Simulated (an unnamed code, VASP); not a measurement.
**Si in VASP and in the unnamed code**

The input INCAR:

```
PREC = Accurate ; ENCUT = 520
EDIFF = 1E-7 ; ISMEAR = 0
SIGMA = 0.15 ; LREAL = False
LASPH = True ; NELM = 100
ALGO = Normal ; ISIF = 2
LWAVE = False ; LCHARG = False
GGA = PE ; NBANDS = 8
```

Contents of KPOINTS:

```
regular mesh
0
Gamma
  24 24 24
```

Contents of POSCAR:

```
Si
1.0
    2.6421154114      0.0000000000      0.0000000000
   -1.3210577057      2.2881390660      0.1001060841
    0.0000000000      0.1092397494      2.4969085588
Si
1
Direct
    0.0000000000      0.0000000000      0.0000000000
```

Input for the unnamed code:

```yaml
crystal:
  lattice:
    - [2.6421154114, 0.0, 0.0]
    - [-1.3210577057, 2.288139066, 0.1001060841]
    - [0.0, 0.1092397494, 2.4969085588]
  atoms:
    - { symbol: Si, position: [0.0, 0.0, 0.0] }
basis:
  ecutwfc: 420
kpoints:
  mp_grid: { grid: [24, 24, 24] }
hamiltonian:
  xc: pbe
scf:
  occupations: { method: gaussian, width: 0.15 }
output:
  forces: true
  stress: true
  eigenvalues: true
```

Change from the starting cell: strain +0.0875 x Voigt [0, 0, 0, 1, 0, 0], atoms carried along.

Alike in both runs: task single point; functional PBE; k mesh 24 × 24 × 24; occupations gaussian, width 0.15 eV; no spin polarisation.

|  | VASP | unnamed code |
| --- | --- | --- |
| version | VASP 6.6.1 | unnamed code |
| potentials or method | VASP PAW PBE potentials, release 64 (Si) | scalar-relativistic, plane waves, PAW |
| plane-wave cutoff (eV) | 520 | 420 |
| valence electrons in the cell | 4 | 4 |

```csv
,VASP,unnamed code,unnamed code less VASP
gap on the k mesh at the Fermi level (eV),none,none,-
pressure (GPa),0.1,0.1,+0.05
"traceless stress, the component that is largest in VASP (GPa)",-5.92,-5.91,+0.013
```

A gap of «none» marks a metal or a gap that the smearing closes. With one functional, cell and mesh, what is left measures potentials, basis and numerics.

Cost of the runs:

|  | VASP | unnamed code |
| --- | --- | --- |
| wall time | not given | 11 s |
| run on | 1 core | 1 thread |
| processor | Intel Xeon Platinum 8259CL (Skylake/Cascade Lake) | Intel Xeon 6975P-C (Granite Rapids) |
| launch command | `mpirun -np 1 vasp_std > vasp.out` | `dft run input.yaml --threads 1 --pin off --max-ram 2560MiB --backend cpu --events-out ev --progress --plain --runs-dir out` |

Each time is that of a single run on a host shared with other jobs, which can slow it. A time includes anything else that the run computed. The unnamed code was a development build. These times show the scale of the cost.
